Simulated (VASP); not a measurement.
Write the native input for VASP 6.6.1 that does the following.

| Quantity | Value |
| --- | --- |
| Task | single point |
| Functional | PBEsol |
| Dispersion | D3(BJ) |
| Potentials or basis | VASP PAW PBE potentials, release 64 (Sc_sv) |
| Cutoff | 520 eV |
| k mesh | 9 × 9 × 5 |
| Occupations | tetrahedron |
| Spin | no spin polarisation |
| Hubbard terms | Sc d U = 8.0 eV |
| Dipole correction | no |
| Further INCAR settings | ALGO = Normal; EDIFF = 1e-07; NBANDS = 18 |

The structure of Sc lies in POSCAR:

```
Sc
1.0
    3.3090000000      0.0000000000      0.0000000000
   -1.6545000000      2.8656780611      0.0000000000
    0.0000000000      0.0000000000      5.2733000000
Sc
2
Direct
    0.6666666667      0.3333333333      0.7500000000
    0.3333333333      0.6666666667      0.2500000000
```

The input as run:

INCAR

```
PREC     = Accurate       # precision mode
ENCUT    = 520            # plane-wave cutoff, eV
EDIFF    = 1E-7           # SCF threshold, eV
ISMEAR   = -5             # smearing method
SIGMA    = 0.05           # smearing width, eV
LREAL    = F              # projectors in reciprocal space
LASPH    = T              # aspherical terms in the spheres
NELM     = 150            # most SCF steps
ALGO     = Normal         # electronic algorithm
ISIF     = 2              # what is computed and relaxed
LWAVE    = F              # write WAVECAR
LCHARG   = F              # write CHGCAR
LMAXMIX  = 4              # l up to which the mixer works
LDAU     = T              # DFT+U
LDAUTYPE = 2            
LDAUL    = 2              # shell
LDAUU    = 8              # U, eV
LDAUJ    = 0            
LDAUPRINT= 1            
GGA      = PS             # functional
IVDW     = 12             # dispersion correction
NBANDS   = 18             # bands
```

KPOINTS

```
Automatic mesh
0
Gamma
  9 9 5
```

Potentials or basis: VASP PAW PBE potentials, release 64 (Sc_sv).

The run is started by

```sh
$ cat potpaw_PBE.64/Sc_sv/POTCAR > POTCAR
$ mpirun -np 1 vasp_std > vasp.out
```

It gave:

| Property | Result |
| --- | --- |
| Pressure | 8.2 GPa |
| Band gap on the k mesh | zero (bands 11 and 12 overlap by 1.29 eV) |
| Dispersion energy per atom | -0.393 eV |

Caveat: three body term missing; the cell stands under pressure; the PAW data sets were made with another functional, which shifts forces and pressure a little; U without spin polarisation on a metal has little footing; the U is typed as a test and isn't derived for this compound; tetrahedron occupations give inexact forces and stress in metals.

Run time: 28 s on 1 thread of Intel(R) Xeon(R) Platinum 8559C (Emerald Rapids) (shared host), peak memory 0.19 GiB.
